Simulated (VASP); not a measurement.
# C (P1) in VASP: single point with PBE

Aim: the single point of C with PBE.

Everything below comes from runs of VASP 6.6.1. Logs are shortened: lines on timing, memory, paths and dates and some standing lists are left out, and cuts for length are marked.

## Step 1: The cell of the first run

The typed cell holds 64 atoms: a = 7.134 Å, b = 7.134 Å, c = 7.134 Å, α = 90.00°, β = 90.00°, γ = 90.00°.

## Step 2: Single point, PBE

Input file INCAR:

```
SYSTEM = C
PREC = Accurate
ENCUT = 600
EDIFF = 1E-6
ISMEAR = 0
SIGMA = 0.01
LREAL = Auto
LASPH = .True.
NELM = 120
ALGO = Normal
ISIF = 2
LWAVE = .False.
LCHARG = .False.
GGA = PE
NBANDS = 166
ISYM = 0
GGA_COMPAT = .False.
```

Input file KPOINTS:

```
Automatic mesh
0
Gamma
  1 1 1
  0.5 0.5 0.5
```

Input file POSCAR:

```
C
1.0
    7.1340000000      0.0000000000      0.0000000000
    0.0000000000      7.1340000000      0.0000000000
    0.0000000000      0.0000000000      7.1340000000
C
64
Direct
   -0.0027600000     -0.0003900000      0.0019600000
   -0.0011900000      0.0011600000      0.4980000000
    0.0003600000      0.2527300000      0.2495700000
    0.0019300000      0.2487700000      0.7511300000
   -0.0020200000      0.5003300000      0.0027000000
   -0.0004500000      0.5019000000      0.4987400000
    0.0011000000      0.7479400000      0.2503000000
    0.0026700000      0.7495100000      0.7518700000
    0.1237100000      0.1260700000      0.1229100000
    0.1252700000      0.1276400000      0.6244800000
    0.1268400000      0.3736800000      0.3760400000
    0.1228800000      0.3752400000      0.8776100000
    0.1244500000      0.6268100000      0.1236500000
    0.1260100000      0.6228500000      0.6252100000
    0.1275800000      0.8744200000      0.3767800000
    0.1236200000      0.8759800000      0.8728200000
    0.2501800000      0.0025500000      0.2493900000
    0.2517500000     -0.0014000000      0.7509500000
    0.2477900000      0.2501500000      0.0025200000
    0.2493600000      0.2517200000      0.4985600000
    0.2509200000      0.4977600000      0.2501200000
    0.2524900000      0.4993300000      0.7516900000
    0.2485300000      0.7508900000     -0.0022600000
    0.2500900000      0.7524600000      0.4993000000
    0.3766600000      0.1235000000      0.3758600000
    0.3727000000      0.1250600000      0.8774300000
    0.3742700000      0.3766300000      0.1234700000
    0.3758300000      0.3726700000      0.6250300000
    0.3774000000      0.6242400000      0.3766000000
    0.3734400000      0.6258000000      0.8726400000
    0.3750000000      0.8773700000      0.1242100000
    0.3765700000      0.8734100000      0.6257700000
    0.4976100000     -0.0000200000      0.0023400000
    0.4991800000      0.0015400000      0.4983800000
    0.5007400000      0.2475800000      0.2499500000
    0.5023100000      0.2491500000      0.7515100000
    0.4983500000      0.5007100000     -0.0024400000
    0.4999200000      0.5022800000      0.4991200000
    0.5014800000      0.7483200000      0.2506800000
    0.4975200000      0.7498900000      0.7522500000
    0.6240900000      0.1264500000      0.1232900000
    0.6256500000      0.1224900000      0.6248600000
    0.6272200000      0.3740600000      0.3764200000
    0.6232600000      0.3756200000      0.8724600000
    0.6248300000      0.6271900000      0.1240300000
    0.6263900000      0.6232300000      0.6255900000
    0.6224300000      0.8748000000      0.3771600000
    0.6240000000      0.8763600000      0.8732000000
    0.7505600000     -0.0025900000      0.2497700000
    0.7521300000     -0.0010200000      0.7513300000
    0.7481700000      0.2505300000     -0.0026200000
    0.7497400000      0.2521000000      0.4989400000
    0.7513000000      0.4981400000      0.2505000000
    0.7473400000      0.4997100000      0.7520700000
    0.7489100000      0.7512700000     -0.0018800000
    0.7504700000      0.7473100000      0.4996800000
    0.8770400000      0.1238800000      0.3762400000
    0.8730800000      0.1254400000      0.8722800000
    0.8746500000      0.3770100000      0.1238500000
    0.8762100000      0.3730500000      0.6254100000
    0.8722500000      0.6246200000      0.3769800000
    0.8738200000      0.6261800000      0.8730200000
    0.8753800000      0.8777500000      0.1245900000
    0.8769500000      0.8737900000      0.6261500000
```

Potentials or basis: VASP PAW PBE potentials, release 64 (C).

Run with:

```bash
$ cat potpaw_PBE.64/C/POTCAR > POTCAR
$ mpirun -np 1 vasp_std > vasp.out
```

OUTCAR:

```text
SYSTEM = C
   PREC = Accurate
   ENCUT = 600
   EDIFF = 1E-6
   ISMEAR = 0
   LREAL = Auto
   LASPH = .True.
   NELM = 120
   ISIF = 2
   GGA = PE
   ISYM = 0

 ion  position               nearest neighbor table
   1  0.997  1.000  0.002-  63 1.51   9 1.54  16 1.56  58 1.56
   2  0.999  0.001  0.498-  57 1.51  15 1.55  64 1.55  10 1.56
   3  0.000  0.253  0.250-  11 1.54  59 1.55   9 1.55  57 1.56
   4  0.002  0.249  0.751-  10 1.53  58 1.54  12 1.54  60 1.55
   5  0.998  0.500  0.003-  59 1.51  13 1.54  12 1.54  62 1.56
   6  1.000  0.502  0.499-  61 1.53  14 1.54  11 1.56  60 1.56
[... 56 lines left out ...]
  63  0.875  0.878  0.125-   1 1.51  49 1.52  55 1.56   7 1.57
  64  0.877  0.874  0.626-  50 1.55   8 1.55   2 1.55  56 1.56

IMPORTANT INFORMATION: All symmetrisations will be switched off!
NOSYMM: (Re-)initialisation of all symmetry stuff for point group C_1.

----------------------------------------------------------------------------------------

                                     Primitive cell

  volume of cell :     363.0775

  direct lattice vectors                    reciprocal lattice vectors
     7.134000000  0.000000000  0.000000000     0.140173816  0.000000000  0.000000000
     0.000000000  7.134000000  0.000000000     0.000000000  0.140173816  0.000000000
     0.000000000  0.000000000  7.134000000     0.000000000  0.000000000  0.140173816

  length of vectors
     7.134000000  7.134000000  7.134000000     0.140173816  0.140173816  0.140173816

  position of ions in fractional coordinates (direct lattice)
     0.997240000  0.999610000  0.001960000
     0.998810000  0.001160000  0.498000000
     0.000360000  0.252730000  0.249570000
     0.001930000  0.248770000  0.751130000
     0.997980000  0.500330000  0.002700000
     0.999550000  0.501900000  0.498740000
[... 56 lines left out ...]
     0.875380000  0.877750000  0.124590000
     0.876950000  0.873790000  0.626150000

  ion indices of the primitive-cell ions
   primitive index   ion index
                 1           1
                 2           2
                 3           3
                 4           4
                 5           5
                 6           6
[... 56 lines left out ...]
                63          63
                64          64

----------------------------------------------------------------------------------------

 KPOINTS: Automatic mesh

Automatic generation of k-mesh.
 Grid dimensions read from file:
 generate k-points for:    1    1    1

 Generating k-lattice:

  Cartesian coordinates                     Fractional coordinates (reciprocal lattice)
     0.140173816  0.000000000  0.000000000     1.000000000  0.000000000  0.000000000
     0.000000000  0.140173816  0.000000000     0.000000000  1.000000000  0.000000000
     0.000000000  0.000000000  0.140173816     0.000000000  0.000000000  1.000000000

  Length of vectors
     0.140173816  0.140173816  0.140173816

  Shift w.r.t. Gamma in fractional coordinates (k-lattice)
     0.500000000  0.500000000  0.500000000

 Subroutine IBZKPT returns following result:
 ===========================================

 Found      1 irreducible k-points:

 Following reciprocal coordinates:
            Coordinates               Weight
  0.500000  0.500000  0.500000      1.000000
   k-points           NKPTS =      1   k-points in BZ     NKDIM =      1   number of bands    NBANDS=    166
   number of dos      NEDOS =    301   number of ions     NIONS =     64
   total plane-waves  NPLWV = 216000
   dimension x,y,z NGX =    60 NGY =   60 NGZ =   60
   dimension x,y,z NGXF=   120 NGYF=  120 NGZF=  120
   ions per type =              64
   NGX,Y,Z   is equivalent  to a cutoff of  13.98, 13.98, 13.98 a.u.
   NGXF,Y,Z  is equivalent  to a cutoff of  27.96, 27.96, 27.96 a.u.
 SYSTEM =  C
   PREC   = accura    normal or accurate (medium, high low for compatibility)
   ISTART =      0    job   : 0-new  1-cont  2-samecut
   ICHARG =      2    charge: 1-file 2-atom 10-const
   ISPIN  =      1    spin polarized calculation?
   LNONCOLLINEAR =      F non collinear calculations
   LSORBIT =      F    spin-orbit coupling
   LASPH  =      T    aspherical Exc in radial PAW
   ENCUT  =  600.0 eV  44.10 Ry    6.64 a.u.  14.25 14.25 14.25*2*pi/ulx,y,z
   NELM   =    120;   NELMIN=  2; NELMDL= -5     # of ELM steps
   EDIFF  = 0.1E-05   stopping-criterion for ELM
   LREAL  =      T    real-space projection
   EDIFFG = 0.1E-04   stopping-criterion for IOM
   NSW    =      0    number of steps for IOM
   IBRION =     -1    ionic relax: 0-MD 1-quasi-New 2-CG
   NFREE  =      0    steps in history (QN), initial steepest desc. (CG)
   ISIF   =      2    stress and relaxation
   ISYM   =      0    0-nonsym 1-usesym 2-fastsym
   POTIM  = 0.5000    time-step for ionic-motion
   TEBEG  =    0.0;   TEEND  =   0.0 temperature during run
   PSTRESS=    0.0 pullay stress
   NELECT =     256.0000    total number of electrons
   NUPDOWN=      -1.0000    fix difference up-down
   EMIN   =  10.00;   EMAX   =-10.00  energy-range for DOS
   EFERMI =   0.00;   METHOD = LEGACY
   ISMEAR =     0;   SIGMA  =   0.01  broadening in eV -4-tet -1-fermi 0-gaus
   EFERMI_NEDOS =   21; number of points for ismear=-14 and -15
   IALGO  =     38    algorithm
   IMIX   =      4    mixing-type and parameters
     AMIX     =   0.40;   BMIX     =  1.00
     AMIX_MAG =   1.60;   BMIX_MAG =  1.00
  volume/ion in A,a.u.               =       5.67        38.28
  Fermi-wavevector in a.u.,A,eV,Ry     =   1.457097  2.753514 28.886949  2.123131
  Thomas-Fermi vector in A             =   2.573938
   LORBIT       =      0    0 simple, 1 ext, 2 COOP (PROOUT), +10 PAW based schemes
   GGA     = PE    functional components
   LHFCALC =     F    Hartree Fock is set to
   AEXX    =    0.0000 exact exchange contribution
   IVDW    =     0    specifies the selected vdW correction
   LEPSILON=     F    determine dielectric tensor
   LRPA    =     F    only Hartree local field effects (RPA)
 non-spin polarized calculation
 Gauss-broadening in eV      SIGMA  =   0.01
  energy-cutoff  :      600.00
  volume of cell :      363.08
 maximum number of plane-waves:     12160
 NGX is ok and might be reduce to    56

 number of electron     255.9999970 magnetization

 Free energy of the ion-electron system (eV)
  ---------------------------------------------------
  ext. energy  EPLUGINS =         0.00000000
  ---------------------------------------------------
  free energy    TOTEN  =      -578.86675224 eV

  energy without entropy =     -578.86675224  energy(sigma->0) =     -578.86675224

 E-fermi :   8.2470     XC(G=0): -13.2388

 val. band max:        8.1958080455   @ k =   0.5000   0.5000   0.5000
 cond. band min:      15.5802207995   @ k =   0.5000   0.5000   0.5000
 fundamental gap:      7.3844127540
 Fermi energy:         8.2470229552

 k-point     1 :       0.5000    0.5000    0.5000
  band No.  band energies     occupation
      1     -10.0885      2.00000
      2     -10.0694      2.00000
      3     -10.0484      2.00000
      4     -10.0348      2.00000
      5     -10.0125      2.00000
      6     -10.0112      2.00000
[... 132 lines left out ...]
    139      15.7461      0.00000
    140      15.7933      0.00000
 [bands above 140 left out]

------------------------ aborting loop because EDIFF is reached ----------------------------------------

  FORCE on cell =-STRESS in cart. coord.  units (eV):
  Direction    XX          YY          ZZ          XY          YZ          ZX
  --------------------------------------------------------------------------------------
  -------------------------------------------------------------------------------------
  Total        4.1881041      4.1625385      4.2081422      0.1278023     -0.2610337      0.0407393
  in kB       18.4811391     18.3683239     18.5695628      0.5639619     -1.1518817      0.1797732
  external PRESSURE =      18.4730086 kB  Pullay stress =       0.0000000 kB

 VOLUME and BASIS-vectors are now :
 -----------------------------------------------------------------------------
  energy-cutoff  :      600.00
  volume of cell :      363.08
      direct lattice vectors                 reciprocal lattice vectors
     7.134000000  0.000000000  0.000000000     0.140173816  0.000000000  0.000000000
     0.000000000  7.134000000  0.000000000     0.000000000  0.140173816  0.000000000
     0.000000000  0.000000000  7.134000000     0.000000000  0.000000000  0.140173816

 POSITION                                       TOTAL-FORCE (eV/Angst)
 -----------------------------------------------------------------------------------
      7.11431      7.13122      0.01398         0.584835      0.609783     -1.011266
      7.12551      0.00828      3.55273         0.798266     -0.416194      1.000936
      0.00257      1.80298      1.78043        -0.101592     -0.891159      0.032697
      0.01377      1.77473      5.35856        -0.577777      0.465192     -0.353380
      7.11959      3.56935      0.01926         0.249742      0.403210     -1.024881
      7.13079      3.58055      3.55801         0.245276     -0.839169      0.803644
[... 56 lines left out ...]
      6.24496      6.26187      0.88883        -0.258840     -1.227234      0.300701
      6.25616      6.23362      4.46695        -0.196113      0.037237     -0.414113
 -----------------------------------------------------------------------------------
    total drift:                               -0.001128      0.003167     -0.011062

  FREE ENERGIE OF THE ION-ELECTRON SYSTEM (eV)
  ---------------------------------------------------
  free  energy   TOTEN  =      -578.8667522416 eV

  energy  without entropy=     -578.8667522416  energy(sigma->0) =     -578.86675224
```

Run time: 2.6 min. Hardware: 1 thread of Intel Xeon 8481C, shared host; peak memory 0.49 GiB.

What came out:

* Free energy: -578.8668 eV
* Pressure: 1.8 GPa
* Largest force: 1.466 eV/Å
* Band gap on the k mesh: 7.38 eV

Forces in eV/Å, atoms in the order of the input:
```
C    0.585  0.610 -1.011
C    0.798 -0.416  1.001
C   -0.102 -0.891  0.033
C   -0.578  0.465 -0.353
C    0.250  0.403 -1.025
C    0.245 -0.839  0.804
C   -0.312  0.844  0.087
C   -0.674 -0.141 -0.927
C   -0.019 -0.043  0.989
C    0.260 -0.885  0.066
C   -0.598  0.833 -0.740
C    0.540  0.021 -0.246
C    0.142 -0.661  0.577
C    0.055  0.663 -0.045
C   -0.775  0.463 -0.865
C    0.302 -0.181  0.883
C   -0.061 -0.736  0.148
C   -0.606  0.709 -0.472
C    0.245  0.175 -0.808
C    0.552 -0.679  0.698
C    0.025  0.909 -0.031
C   -0.930 -0.313 -0.643
C    0.162  0.162  0.439
C    0.476 -1.033  0.603
C   -0.683  0.771 -0.605
C    0.521  0.007 -0.295
C    0.217 -0.654  0.583
C    0.075  0.658  0.062
C   -0.729  0.286 -0.750
C    0.199 -0.088  0.817
C   -0.263 -0.877  0.405
C   -0.513  0.627 -0.166
C    0.609  0.364 -0.817
C    0.372 -0.847  0.972
C    0.053  0.917 -0.006
C   -0.911 -0.345 -0.640
C    0.170  0.143  0.459
C    0.441 -1.097  0.667
C   -0.607  0.663 -0.185
C    1.007  0.062 -1.064
C    0.302 -0.647  0.498
C    0.113  0.741 -0.003
C   -0.734  0.308 -0.757
C    0.212 -0.050  0.848
C    0.136 -0.778  0.065
C   -0.659  0.446  0.076
C    0.968 -0.263 -0.758
C   -0.112 -0.277  0.829
C   -0.271  0.973  0.212
C   -0.718 -0.039 -0.939
C    0.238  0.185  0.317
C    0.510 -1.133  0.742
C   -0.634  0.641 -0.274
C    0.986 -0.065 -0.952
C    0.217  0.105  0.274
C   -0.358  0.860  0.783
C   -0.824  0.579 -0.892
C    0.494 -0.158  0.991
C   -0.161 -0.583  0.458
C   -0.310  0.717  0.031
C    1.027 -0.127 -0.926
C    0.092 -0.276  0.892
C   -0.259 -1.227  0.301
C   -0.196  0.037 -0.414
```

Levels at points of the mesh, in eV from the valence-band top:
```
           k point  band 126  band 127  band 128  band 129  band 130  band 131
(0.50, 0.50, 0.50)     -0.04     -0.03      0.00      7.38      7.40      7.42
```

Caveat: the k points lie up to 0.88 Å⁻¹ apart; a shifted mesh leaves out Γ, where band edges can lie; forces of over 1 eV/Å act on the atoms, so gaps and moduli don't describe the material at rest.
